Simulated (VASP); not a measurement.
A run of VASP 6.6.1:

INCAR

```
SYSTEM = MgZr2O3
PREC = Accurate
ENCUT = 600
EDIFF = 1E-7
ISMEAR = 0
SIGMA = 0.15
LREAL = .False.
LASPH = .True.
NELM = 120
ALGO = Normal
ISIF = 3
LWAVE = .False.
LCHARG = .False.
GGA = PE
IBRION = 2
NSW = 36
EDIFFG = -0.08
GGA_COMPAT = .False.
NELMIN = 4
```

File KPOINTS:

```
regular mesh
0
Gamma
  3 3 3
  0 0 0
```

The input POSCAR:

```
MgZr2O3
1.0
    4.2679833300      0.0000000000      0.0000000000
    0.0000000000      4.2679833300      0.0000000000
    0.0000000000      0.0000000000      4.6846186500
Mg Zr O
1 2 3
Direct
    0.0000000000      0.0000000000      0.0000000000
    0.0000000000      0.0000000000      0.5000000000
    0.5000000000      0.5000000000      0.5000000000
    0.0000000000      0.5000000000      0.5000000000
    0.5000000000      0.0000000000      0.5000000000
    0.5000000000      0.5000000000      0.0000000000
```

Potentials or basis: VASP PAW PBE potentials, release 64 (Mg, Zr_sv, O).

Launch:

```console
$ cat potpaw_PBE.64/Mg/POTCAR potpaw_PBE.64/Zr_sv/POTCAR potpaw_PBE.64/O/POTCAR > POTCAR
$ mpirun -np 1 vasp_std > vasp.out
```

Hardware: 1 thread of Intel Xeon 8259CL (shared host).

Q: Estimate the wall time of this run.

A: Wall time 4.8 min on 1 thread of Intel Xeon 8259CL, on a shared host, peak memory 0.23 GiB. Counts: scf iterations 74, k points 6, ion steps 6.
